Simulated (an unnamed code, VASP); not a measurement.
# SiC in VASP and in the unnamed code

```
C Si
1.0
     2.97600    0.00000    0.00000
    -1.48800    2.57729    0.00000
     0.00000    0.00000   28.00000
C Si
1 1
Direct
  0.33333 0.66667 0.51275
  0.66667 0.33333 0.48725
```

Alike in both runs: task single point; functional PBE; dispersion D3(BJ); k mesh 9 × 9 × 1; occupations gaussian, width 0.02 eV; no spin polarisation.

|  | VASP | unnamed code |
| --- | --- | --- |
| version | VASP 6.6.1 | unnamed code |
| potentials or method | VASP PAW PBE potentials, release 64 (C, Si), cutoff 520 eV | scalar-relativistic, plane waves, PAW |
| valence electrons in the cell | 8 | 8 |

```csv
,VASP,unnamed code,unnamed code less VASP
gap on the k mesh at the Fermi level (eV),0.55,0.56,+0.014
least direct gap on the mesh (eV),0.59,0.60,+0.005
rms of the force components (eV/Å),2.483,2.479,-0.0037
```

Atom by atom the forces differ by 0.004 eV/Å (rms over components).

How long it took:

- unnamed code: 1.3 s of wall time on 4 threads of an Intel Xeon 6975P-C (Granite Rapids), started by `dft run input.yaml --threads 4 --pin off --max-ram 12288MiB --backend cpu --events-out ev --progress --plain --runs-dir out`.

Each time is that of a single run on a shared host, so it is rough. A run may also have computed things that aren't shown. The unnamed code was a development build.
